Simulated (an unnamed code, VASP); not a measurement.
**C in VASP and in the unnamed code**

```xyz
2
Lattice="2.1273 -1.2283 0.0000 2.1273 1.2283 0.0000 -1.3791 0.0000 3.5028" Properties=species:S:1:pos:R:3 pbc="T T T"
C    -0.6699    0.0000    3.5025
C     3.5455    0.0000    0.0003
```

Alike in both runs: task relaxation of cell and atoms; functional RPBE; k mesh 13 × 13 × 8; occupations fermi-dirac, width 0.05 eV; no spin polarisation.

|  | VASP | unnamed code |
| --- | --- | --- |
| version | VASP 6.6.1 | unnamed code |
| potentials or method | VASP PAW PBE potentials, release 64 (C_h) | unnamed-code PAW |
| plane-wave cutoff (eV) | 1300 | 420 |
| valence electrons in the cell | 8 | 8 |

The unnamed code gave:

* gap on the k mesh at the Fermi level, each at its own relaxed structure (eV): 1.46
* relaxed volume (Å³/atom): 12.85
* relaxed length of the cell vector where the two differ most in proportion (Å): 5.033

What did VASP give for the same quantities?

gap on the k mesh at the Fermi level, each at its own relaxed structure (eV): 1.41; relaxed volume (Å³/atom): 11.87; relaxed length of the cell vector where the two differ most in proportion (Å): 4.687.

VASP's potentials were made for PBE, not for RPBE. One of these differences is far larger than is usual between the two programs; its cause wasn't traced.

Noted on VASP's run: the volume moved by over 15 %. Noted on the unnamed code's run: the volume moved by over 15 %; odd divisions of the mesh miss points on the zone boundary, where band edges often lie, so the gap on the mesh can be too wide; the plane-wave basis is chosen anew once the cell has moved, so the energies of steps on either side of that aren't comparable.

Time and hardware:

|  | VASP | unnamed code |
| --- | --- | --- |
| wall time | not given | 44 s |
| run on | 1 core | 2 threads |
| processor | Intel Xeon Platinum 8488C (Sapphire Rapids) | Intel Xeon Platinum 8488C (Sapphire Rapids) |
| launch command | `mpirun -np 1 vasp_std > vasp.out` | `dft run input.yaml --threads 2 --pin off --max-ram 5632MiB --backend cpu --events-out ev --progress --plain --runs-dir out` |

Each run was timed once on a shared host, so it is rough. The unnamed code's time covers its whole relaxation, of 28 steps. The unnamed code was a development build. These times show the scale of the cost.
